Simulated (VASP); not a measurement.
Here is a VASP 6.6.1 calculation.

The input POSCAR:

```
SiBPC
1.0
    3.1398985199      0.0000000000      0.0000000000
   -1.5699492600      2.7192318836      0.0000000000
    0.0000000000      0.0000000000     18.2000000000
Si C B P
1 1 1 1
Direct
    0.3333333333      0.6666666667      0.3909796471
    0.6666666667      0.3333333333      0.3907368975
    0.0000000000      0.0000000000      0.6091567885
    0.6666666667      0.3333333333      0.6091266668
```

Contents of INCAR.step1:

```
SYSTEM = SiBPC
  ALGO = Normal
  DIPOL = 0.5 0.5 0.500
  EDIFF = 1E-5
  ENCUT = 520
  GGA = PE
  GGA_COMPAT = .False.
  IDIPOL = 3
  ISIF = 2
  ISMEAR = 0
  LASPH = .True.
  LDIPOL = .True.
  LREAL = .False.
  LWAVE = .True.
  NBANDS = 16
  NELM = 120
  NELMDL = -8
  PREC = Accurate
  SIGMA = 0.04
```

The input INCAR.step2:

```
SYSTEM = SiBPC
  ALGO = Normal
  DIPOL = 0.5 0.5 0.500
  EDIFF = 1E-6
  ENCUT = 520
  GGA = PE
  GGA_COMPAT = .False.
  HFSCREEN = 0.2079
  IDIPOL = 3
  ISIF = 2
  ISMEAR = 0
  ISTART = 1
  LASPH = .True.
  LCHARG = .True.
  LDIPOL = .True.
  LELF = .True.
  LHFCALC = .True.
  LREAL = .False.
  LVACPOTAV = .True.
  LVHAR = .True.
  LWAVE = .False.
  NBANDS = 16
  NELM = 120
  PREC = Accurate
  PRECFOCK = Normal
  SIGMA = 0.04
```

KPOINTS

```
k-points
0
Gamma
  6 6 1
  0 0 0
```

Potentials or basis: VASP PAW PBE potentials, release 64 (Si, C, B, P).

Command:

```bash
$ cat potpaw_PBE.64/Si/POTCAR potpaw_PBE.64/C/POTCAR potpaw_PBE.64/B/POTCAR potpaw_PBE.64/P/POTCAR > POTCAR
$ cp INCAR.step1 INCAR
$ mpirun -np 1 vasp_std > vasp.out
$ cp INCAR.step2 INCAR
$ mpirun -np 1 vasp_std > vasp.out
```

**Question.** What does it give for the largest force?

**Answer.** 0.065 eV/Å.

**Question.** Predict the band gap on the k mesh.

**Answer.** 1.00 eV.

Forces in eV/Å, atoms in the order of the input:
```
Si   0.000  0.000 -0.065
C    0.000  0.000 -0.016
B    0.000  0.000  0.030
P    0.000  0.000  0.051
```

Caveat: the PAW data sets were made with another functional, which shifts forces and pressure a little.

Cost: the HSE06 single point behind this (4 atoms in its input) took 8.8 min (wall time) on one MPI rank of Intel Xeon (Emerald Rapids). The host was shared with other jobs, which can slow a run.
